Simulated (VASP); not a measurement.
# NdAgO4 (Cmmm) in VASP: notebook

Runs on NdAgO4. Level: PBE. Tasks: single point, relaxation of cell and atoms.

Everything below comes from runs of VASP 6.6.1. Logs are shortened: lines on timing, memory, paths and dates and some standing lists are left out, and cuts for length are marked.

**1. The cell of the first run**

It takes space group Cmmm (No. 65, orthorhombic). The conventional cell has a = 5.274 Å, b = 6.012 Å, c = 5.030 Å, α = 90.00°, β = 90.00°, γ = 90.00°. Within 3.0 Å of Nd (site symmetry mmm) lie 6 O at 2.29 to 2.73 Å. Within 2.7 Å of Ag (site symmetry mmm) lie 8 O at 2.00 to 2.62 Å. O (site symmetry m2m) has 1 O at 1.44 Å within 1.9 Å. Within 2.7 Å of O (site symmetry 2/m) lie 2 Ag at 2.00 Å and 2 O at 2.64 Å.

The cell was generated, and may not be a known phase.

**2. Single point, PBE**

Input file INCAR:

```
SYSTEM = NdAgO4
PREC = Accurate
ENCUT = 600
EDIFF = 1E-6
ISMEAR = 0
SIGMA = 0.1
LREAL = .FALSE.
LASPH = .TRUE.
NELM = 200
ALGO = Normal
ISIF = 2
LWAVE = .FALSE.
LCHARG = .TRUE.
GGA = PE
LELF = .TRUE.
LVHAR = .TRUE.
NBANDS = 32
GGA_COMPAT = .FALSE.
LMAXMIX = 6
```

Input file KPOINTS:

```
regular mesh
0
G
  4 4 4
  0 0 0
```

Input file POSCAR:

```
NdAgO4
1.0
    2.6370410590     -3.0058781808      0.0000000000
    2.6370410590      3.0058781808      0.0000000000
    0.0000000000      0.0000000000      5.0297760445
Nd Ag O
1 1 4
Direct
    0.0000000000      0.0000000000      0.0000000000
    0.5000000000      0.5000000000      0.5000000000
    0.6198310983      0.3801689017      0.0000000000
    0.3801689017      0.6198310983      0.0000000000
    0.5000000000      0.0000000000      0.5000000000
    0.0000000000      0.5000000000      0.5000000000
```

Potentials or basis: VASP PAW PBE potentials, release 64 (Nd_3, Ag, O), 4f in core.

Command:

```
$ cat potpaw_PBE.64/Nd_3/POTCAR potpaw_PBE.64/Ag/POTCAR potpaw_PBE.64/O/POTCAR > POTCAR
$ mpirun -np 1 vasp_std > vasp.out
```

OUTCAR:

```text
SYSTEM = NdAgO4
   PREC = Accurate
   ENCUT = 600
   EDIFF = 1E-6
   ISMEAR = 0
   LREAL = .FALSE.
   LASPH = .TRUE.
   NELM = 200
   ISIF = 2
   GGA = PE

 ion  position               nearest neighbor table
   1  0.000  0.000  0.000-   3 2.29   4 2.29   3 2.73   4 2.73   3 2.73   4 2.73   2 3.64   2 3.64
                             2 3.64   2 3.64
   2  0.500  0.500  0.500-   5 2.00   6 2.00   5 2.00   6 2.00   3 2.62   4 2.62   3 2.62   4 2.62
                             1 3.64   1 3.64   1 3.64   1 3.64
   3  0.620  0.380  0.000-   4 1.44   1 2.29   2 2.62   2 2.62   1 2.73   1 2.73
   4  0.380  0.620  0.000-   3 1.44   1 2.29   2 2.62   2 2.62   1 2.73   1 2.73
   5  0.500  0.000  0.500-   2 2.00   2 2.00
   6  0.000  0.500  0.500-   2 2.00   2 2.00

  LATTYP: Found a base centered orthorhombic cell.
 ALAT       =     5.2740821180
 B/A-ratio  =     1.1398677963
 C/A-ratio  =     0.9536779921

  Lattice vectors:

 A1 = (   2.6370410590,  -3.0058781808,   0.0000000000)
 A2 = (   2.6370410590,   3.0058781808,   0.0000000000)
 A3 = (   0.0000000000,   0.0000000000,   5.0297760445)

Analysis of symmetry for initial positions (statically):
=====================================================================
 Subroutine PRICEL returns:
 Original cell was already a primitive cell.

 Routine SETGRP: Setting up the symmetry group for a
 base centered orthorhombic supercell.

 Subroutine GETGRP returns: Found  8 space group operations
 (whereof  8 operations were pure point group operations)
 out of a pool of  8 trial point group operations.

The static configuration has the point symmetry D_2h.

Analysis of symmetry for dynamics (positions and initial velocities):
=====================================================================
 Subroutine PRICEL returns:
 Original cell was already a primitive cell.

 Routine SETGRP: Setting up the symmetry group for a
 base centered orthorhombic supercell.

 Subroutine GETGRP returns: Found  8 space group operations
 (whereof  8 operations were pure point group operations)
 out of a pool of  8 trial point group operations.

The dynamic configuration has the point symmetry D_2h.

 Subroutine INISYM returns: Found  8 space group operations
 (whereof  8 operations are pure point group operations),
 and found     1 'primitive' translations

[... 98 lines left out ...]
   EDIFF  = 0.1E-05   stopping-criterion for ELM
   LREAL  =      F    real-space projection
   EDIFFG = 0.1E-04   stopping-criterion for IOM
   NSW    =      0    number of steps for IOM
   IBRION =     -1    ionic relax: 0-MD 1-quasi-New 2-CG
   NFREE  =      0    steps in history (QN), initial steepest desc. (CG)
   ISIF   =      2    stress and relaxation
   ISYM   =      2    0-nonsym 1-usesym 2-fastsym
   POTIM  = 0.5000    time-step for ionic-motion
   TEBEG  =    0.0;   TEEND  =   0.0 temperature during run
   PSTRESS=    0.0 pullay stress
   NELECT =      46.0000    total number of electrons
   NUPDOWN=      -1.0000    fix difference up-down
   EMIN   =  10.00;   EMAX   =-10.00  energy-range for DOS
   EFERMI =   0.00;   METHOD = LEGACY
   ISMEAR =     0;   SIGMA  =   0.10  broadening in eV -4-tet -1-fermi 0-gaus
   EFERMI_NEDOS =   21; number of points for ismear=-14 and -15
   IALGO  =     38    algorithm
   IMIX   =      4    mixing-type and parameters
     AMIX     =   0.40;   BMIX     =  1.00
     AMIX_MAG =   1.60;   BMIX_MAG =  1.00
  volume/ion in A,a.u.               =      13.29        89.68
  Fermi-wavevector in a.u.,A,eV,Ry     =   1.362820  2.575356 25.269803  1.857278
  Thomas-Fermi vector in A             =   2.489276
   LORBIT       =      0    0 simple, 1 ext, 2 COOP (PROOUT), +10 PAW based schemes
   GGA     = PE    functional components
   LHFCALC =     F    Hartree Fock is set to
   AEXX    =    0.0000 exact exchange contribution
   IVDW    =     0    specifies the selected vdW correction
   LEPSILON=     F    determine dielectric tensor
   LRPA    =     F    only Hartree local field effects (RPA)
 non-spin polarized calculation
 Gauss-broadening in eV      SIGMA  =   0.10
  energy-cutoff  :      600.00
  volume of cell :       79.74
 maximum number of plane-waves:      2684
   NGX = 15   NGY = 15   NGZ = 21

 number of electron      46.0000001 magnetization

 Free energy of the ion-electron system (eV)
  ---------------------------------------------------
  ext. energy  EPLUGINS =         0.00000000
  ---------------------------------------------------
  free energy    TOTEN  =       -32.28138888 eV

  energy without entropy =      -32.26742577  energy(sigma->0) =      -32.27440733

 E-fermi :   3.9524     XC(G=0): -10.9192

 val. band max:        3.9480590862   @ k =   0.5000   0.2500   0.0000
 cond. band min:       3.9593369364   @ k =   0.5000   0.0000   0.0000
 fundamental gap:      0.0112778502
 Fermi energy:         3.9524085038

 k-point     1 :       0.0000    0.0000    0.0000
  band No.  band energies     occupation
      1     -34.3181      2.00000
      2     -18.4107      2.00000
      3     -15.7382      2.00000
      4     -15.2653      2.00000
      5     -15.2486      2.00000
      6     -13.4344      2.00000
[... 724 lines left out ...]
     31      12.9644      0.00000
     32      13.9170      0.00000

------------------------ aborting loop because EDIFF is reached ----------------------------------------

  FORCE on cell =-STRESS in cart. coord.  units (eV):
  Direction    XX          YY          ZZ          XY          YZ          ZX
  --------------------------------------------------------------------------------------
  -------------------------------------------------------------------------------------
  Total       -0.0741135      0.2098113     -0.0498752      0.0000000      0.0000000      0.0000000
  in kB       -1.4891584      4.2157285     -1.0021402      0.0000000      0.0000000      0.0000000
  external PRESSURE =       0.5748100 kB  Pullay stress =       0.0000000 kB

 VOLUME and BASIS-vectors are now :
 -----------------------------------------------------------------------------
  energy-cutoff  :      600.00
  volume of cell :       79.74
      direct lattice vectors                 reciprocal lattice vectors
     2.637041059 -3.005878181  0.000000000     0.189606452 -0.166340740  0.000000000
     2.637041059  3.005878181  0.000000000     0.189606452  0.166340740  0.000000000
     0.000000000  0.000000000  5.029776045     0.000000000  0.000000000  0.198816009

 POSITION                                       TOTAL-FORCE (eV/Angst)
 -----------------------------------------------------------------------------------
      0.00000      0.00000      0.00000         0.000000     -0.000000      0.000000
      2.63704      0.00000      2.51489        -0.000000     -0.000000      0.000000
      2.63704     -0.72040      0.00000         0.000000     -0.175543     -0.000000
      2.63704      0.72040      0.00000         0.000000      0.175543      0.000000
      1.31852     -1.50294      2.51489         0.000000     -0.000000      0.000000
      1.31852      1.50294      2.51489         0.000000     -0.000000      0.000000
 -----------------------------------------------------------------------------------
    total drift:                               -0.000000     -0.000000     -0.000000

  FREE ENERGIE OF THE ION-ELECTRON SYSTEM (eV)
  ---------------------------------------------------
  free  energy   TOTEN  =       -32.2813888842 eV

  energy  without entropy=      -32.2674257723  energy(sigma->0) =      -32.27440733
```

OSZICAR:

```text
N       E                     dE             d eps       ncg     rms          rms(c)
DAV:   1     0.375411643980E+03    0.37541E+03   -0.27089E+04  1344   0.160E+03
DAV:   2    -0.141892901401E+02   -0.38960E+03   -0.36547E+03  1568   0.366E+02
DAV:   3    -0.392707849511E+02   -0.25081E+02   -0.24704E+02  1664   0.953E+01
DAV:   4    -0.400045294248E+02   -0.73374E+00   -0.73207E+00  1936   0.129E+01
DAV:   5    -0.400142710791E+02   -0.97417E-02   -0.97402E-02  1720   0.132E+00    0.240E+01
DAV:   6    -0.337852703252E+02    0.62290E+01   -0.49383E+01  1560   0.483E+01    0.231E+01
DAV:   7    -0.324435863162E+02    0.13417E+01   -0.76727E+00  1560   0.223E+01    0.883E+00
DAV:   8    -0.323206028235E+02    0.12298E+00   -0.97723E-01  1616   0.622E+00    0.459E+00
DAV:   9    -0.322807986663E+02    0.39804E-01   -0.13456E-01  1696   0.284E+00    0.116E+00
DAV:  10    -0.322816209909E+02   -0.82232E-03   -0.14100E-02  1720   0.771E-01    0.433E-01
DAV:  11    -0.322812713234E+02    0.34967E-03   -0.24266E-03  1648   0.321E-01    0.194E-01
DAV:  12    -0.322813847488E+02   -0.11343E-03   -0.39369E-04  1712   0.125E-01    0.274E-02
DAV:  13    -0.322813871952E+02   -0.24465E-05   -0.40527E-05  1648   0.436E-02    0.942E-03
DAV:  14    -0.322813885578E+02   -0.13625E-05   -0.63621E-06  1616   0.183E-02    0.277E-03
DAV:  15    -0.322813888842E+02   -0.32646E-06   -0.72910E-07   888   0.652E-03
   1 F= -.32281389E+02 E0= -.32274407E+02  d E =-.139631E-01
```

Wall time 64 s (1 thread of Intel Xeon 6975P-C (Granite Rapids), shared host); peak memory 0.23 GiB.

What came out:

```yaml
Free_energy: -32.2814 eV
Pressure: 0.1 GPa
Largest_force: 0.176 eV/Å
Band_gap_on_the_k_mesh: zero (bands 23 and 24 overlap by 0.49 eV)
```

Forces on the atoms (eV/Å):
```
Nd   0.000  0.000  0.000
Ag   0.000  0.000  0.000
O    0.000 -0.176  0.000
O    0.000  0.176  0.000
O    0.000  0.000  0.000
O    0.000  0.000  0.000
```

Levels at points of the mesh, in eV from the Fermi level:
```csv
k point,band 20,band 21,band 22,band 23,band 24,band 25,band 26,band 27
"(0.00, 0.00, 0.00)",-1.67,-1.39,-1.24,-0.62,-0.25,2.81,3.44,3.60
"(0.50, 0.00, 0.00)",-1.39,-0.61,-0.12,0.01,0.41,2.00,3.54,3.55
"(0.50, 0.50, 0.00)",-0.67,-0.43,0.12,0.13,3.68,3.78,4.32,4.61
"(0.00, 0.00, 0.50)",-1.98,-1.52,-0.77,-0.67,-0.34,3.57,3.95,4.86
"(0.50, 0.00, 0.50)",-0.97,-0.81,-0.40,-0.27,0.96,2.03,3.64,3.93
"(0.50, 0.50, 0.50)",-0.40,-0.23,-0.14,0.15,2.36,3.68,3.79,4.44
```

Caveat: the k points lie up to 0.40 Å⁻¹ apart; spin-orbit coupling is left out, which moves the levels of the heavy elements; the 4f electrons are frozen in the core, so they carry no moment and show no levels; the run has no spin polarisation.

[end of part 1 of 3]

The gap in the log of VASP goes by the Fermi energy; the results here count the filled bands.